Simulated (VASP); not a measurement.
# Pd (Fm-3m) in VASP: single point with PBEsol

Aim: the single point of Pd with PBEsol.

All numbers are computed with VASP 6.6.1; they aren't measurements. Logs are shortened: lines on timing, memory, paths and dates and some standing lists are left out, and cuts for length are marked.

## (1) The cell of the first run

The structure is cubic, space group Fm-3m (No. 225). Conventional cell: a = 3.880 Å, b = 3.880 Å, c = 3.880 Å, α = 90.00°, β = 90.00°, γ = 90.00°. Within 3.6 Å of Pd (site symmetry m-3m) lie 12 Pd at 2.74 Å.

## (2) Single point, PBEsol

File INCAR:

```
SYSTEM = Pd
ALGO = Normal
EDIFF = 1E-6
ENCUT = 500
GGA = PS
GGA_COMPAT = .FALSE.
ISIF = 2
ISMEAR = -1
LASPH = .TRUE.
LCHARG = .FALSE.
LREAL = .FALSE.
LWAVE = .FALSE.
NBANDS = 11
NELM = 120
PREC = Accurate
SIGMA = 0.15
```

File KPOINTS:

```
k-points
0
G
  20 20 20
  0 0 0
```

File POSCAR:

```
Pd
1.0
    0.0000000000      1.9399945053      1.9399945053
    1.9399945053      0.0000000000      1.9399945053
    1.9399945053      1.9399945053      0.0000000000
Pd
1
Direct
    0.0000000000      0.0000000000      0.0000000000
```

Potentials or basis: VASP PAW PBE potentials, release 64 (Pd).

Command:

```bash
$ cat potpaw_PBE.64/Pd/POTCAR > POTCAR
$ mpirun -np 1 vasp_std > vasp.out
```

OUTCAR:

```text
SYSTEM = Pd
   EDIFF = 1E-6
   ENCUT = 500
   GGA = PS
   ISIF = 2
   ISMEAR = -1
   LASPH = .TRUE.
   LREAL = .FALSE.
   NELM = 120
   PREC = Accurate

 ion  position               nearest neighbor table
   1  0.000  0.000  0.000-

  LATTYP: Found a face centered cubic cell.
 ALAT       =     3.8799890106

  Lattice vectors:

 A1 = (   0.0000000000,   1.9399945053,   1.9399945053)
 A2 = (   1.9399945053,   0.0000000000,   1.9399945053)
 A3 = (   1.9399945053,   1.9399945053,   0.0000000000)

Analysis of symmetry for initial positions (statically):
=====================================================================
 Subroutine PRICEL returns:
 Original cell was already a primitive cell.

 Routine SETGRP: Setting up the symmetry group for a
 face centered cubic supercell.

 Subroutine GETGRP returns: Found 48 space group operations
 (whereof 48 operations were pure point group operations)
 out of a pool of 48 trial point group operations.

The static configuration has the point symmetry O_h .

Analysis of symmetry for dynamics (positions and initial velocities):
=====================================================================
 Subroutine PRICEL returns:
 Original cell was already a primitive cell.

 Routine SETGRP: Setting up the symmetry group for a
 face centered cubic supercell.

 Subroutine GETGRP returns: Found 48 space group operations
 (whereof 48 operations were pure point group operations)
 out of a pool of 48 trial point group operations.

The dynamic configuration has the point symmetry O_h .

 Subroutine INISYM returns: Found 48 space group operations
 (whereof 48 operations are pure point group operations),
 and found     1 'primitive' translations

----------------------------------------------------------------------------------------

                                     Primitive cell

  volume of cell :      14.6026

  direct lattice vectors                    reciprocal lattice vectors
     0.000000000  1.939994505  1.939994505    -0.257732689  0.257732689  0.257732689
     1.939994505  0.000000000  1.939994505     0.257732689 -0.257732689  0.257732689
     1.939994505  1.939994505  0.000000000     0.257732689  0.257732689 -0.257732689

  length of vectors
     2.743566540  2.743566540  2.743566540     0.446406112  0.446406112  0.446406112

  position of ions in fractional coordinates (direct lattice)
     0.000000000  0.000000000  0.000000000

[... 73 lines left out ...]
   ENCUT  =  500.0 eV  36.75 Ry    6.06 a.u.   5.00  5.00  5.00*2*pi/ulx,y,z
   NELM   =    120;   NELMIN=  2; NELMDL= -5     # of ELM steps
   EDIFF  = 0.1E-05   stopping-criterion for ELM
   LREAL  =      F    real-space projection
[... 7 lines left out ...]
   TEBEG  =    0.0;   TEEND  =   0.0 temperature during run
   PSTRESS=    0.0 pullay stress
   NELECT =      10.0000    total number of electrons
   NUPDOWN=      -1.0000    fix difference up-down
   EMIN   =  10.00;   EMAX   =-10.00  energy-range for DOS
   EFERMI =   0.00;   METHOD = LEGACY
   ISMEAR =    -1;   SIGMA  =   0.15  broadening in eV -4-tet -1-fermi 0-gaus
   EFERMI_NEDOS =   21; number of points for ismear=-14 and -15
   IALGO  =     38    algorithm
   IMIX   =      4    mixing-type and parameters
     AMIX     =   0.40;   BMIX     =  1.00
     AMIX_MAG =   1.60;   BMIX_MAG =  1.00
  volume/ion in A,a.u.               =      14.60        98.54
  Fermi-wavevector in a.u.,A,eV,Ry     =   1.442993  2.726862 28.330457  2.082230
  Thomas-Fermi vector in A             =   2.561451
   LORBIT       =      0    0 simple, 1 ext, 2 COOP (PROOUT), +10 PAW based schemes
   GGA     = PS    functional components
   LHFCALC =     F    Hartree Fock is set to
   AEXX    =    0.0000 exact exchange contribution
   IVDW    =     0    specifies the selected vdW correction
   LEPSILON=     F    determine dielectric tensor
   LRPA    =     F    only Hartree local field effects (RPA)
 non-spin polarized calculation
  energy-cutoff  :      500.00
  volume of cell :       14.60
 maximum number of plane-waves:       388
   NGX =  9   NGY =  9   NGZ =  9

 number of electron      10.0000001 magnetization

 Free energy of the ion-electron system (eV)
  ---------------------------------------------------
  ext. energy  EPLUGINS =         0.00000000
  ---------------------------------------------------
  free energy    TOTEN  =        -6.03154798 eV

  energy without entropy =       -5.91112275  energy(sigma->0) =       -5.97133536

 E-fermi :   9.8456     XC(G=0): -13.4438

 val. band max:        9.8446387568   @ k =  -0.4500   0.3500   0.0000
 cond. band min:       9.8457850098   @ k =   0.5000   0.4500   0.0000
 fundamental gap:      0.0011462530
 Fermi energy:         9.8455643630

 k-point     1 :       0.0000    0.0000    0.0000
  band No.  band energies     occupation
      1       2.4727      2.00000
      2       6.8909      2.00000
      3       6.8909      2.00000
      4       6.8909      2.00000
      5       8.5448      1.99966
      6       8.5448      1.99966
      7      26.9257      0.00000
      8      31.7480      0.00000
      9      31.7480      0.00000
     10      31.7480      0.00000
     11      35.8428      0.00000
[... 309 lines left out ...]
 k-point    24 :      -0.3500    0.0500    0.0000
  band No.  band energies     occupation
      1       4.5282      2.00000
      2       6.9565      2.00000
      3       7.0237      2.00000
      4       8.2883      1.99994
      5       9.1918      1.97473
      6       9.8779      0.89249
      7      20.1228      0.00000
      8      26.9480      0.00000
      9      30.9342      0.00000
     10      32.6378      0.00000
     11      35.8885      0.00000

 [... further k-points ...]

------------------------ aborting loop because EDIFF is reached ----------------------------------------

  FORCE on cell =-STRESS in cart. coord.  units (eV):
  Direction    XX          YY          ZZ          XY          YZ          ZX
  --------------------------------------------------------------------------------------
  -------------------------------------------------------------------------------------
  Total       -0.0259281     -0.0259281     -0.0259281     -0.0000000      0.0000000      0.0000000
  in kB       -2.8447887     -2.8447887     -2.8447887     -0.0000000      0.0000000      0.0000000
  external PRESSURE =      -2.8447887 kB  Pullay stress =       0.0000000 kB

 VOLUME and BASIS-vectors are now :
 -----------------------------------------------------------------------------
  energy-cutoff  :      500.00
  volume of cell :       14.60
      direct lattice vectors                 reciprocal lattice vectors
     0.000000000  1.939994505  1.939994505    -0.257732689  0.257732689  0.257732689
     1.939994505  0.000000000  1.939994505     0.257732689 -0.257732689  0.257732689
     1.939994505  1.939994505  0.000000000     0.257732689  0.257732689 -0.257732689

 POSITION                                       TOTAL-FORCE (eV/Angst)
 -----------------------------------------------------------------------------------
      0.00000      0.00000      0.00000         0.000000      0.000000      0.000000
 -----------------------------------------------------------------------------------
    total drift:                                0.000000     -0.000000     -0.000000

  FREE ENERGIE OF THE ION-ELECTRON SYSTEM (eV)
  ---------------------------------------------------
  free  energy   TOTEN  =        -6.0315479781 eV

  energy  without entropy=       -5.9111227501  energy(sigma->0) =       -5.97133536
```

It took 25 s on 1 thread of Intel Xeon 8481C, shared host; peak memory 0.16 GiB.

Results:

```yaml
Free_energy: -6.0315 eV
Pressure: -0.3 GPa
Band_gap_on_the_k_mesh: zero (bands 5 and 6 overlap by 1.62 eV)
```

Caveat: the PAW data sets were made with another functional, which shifts forces and pressure a little.
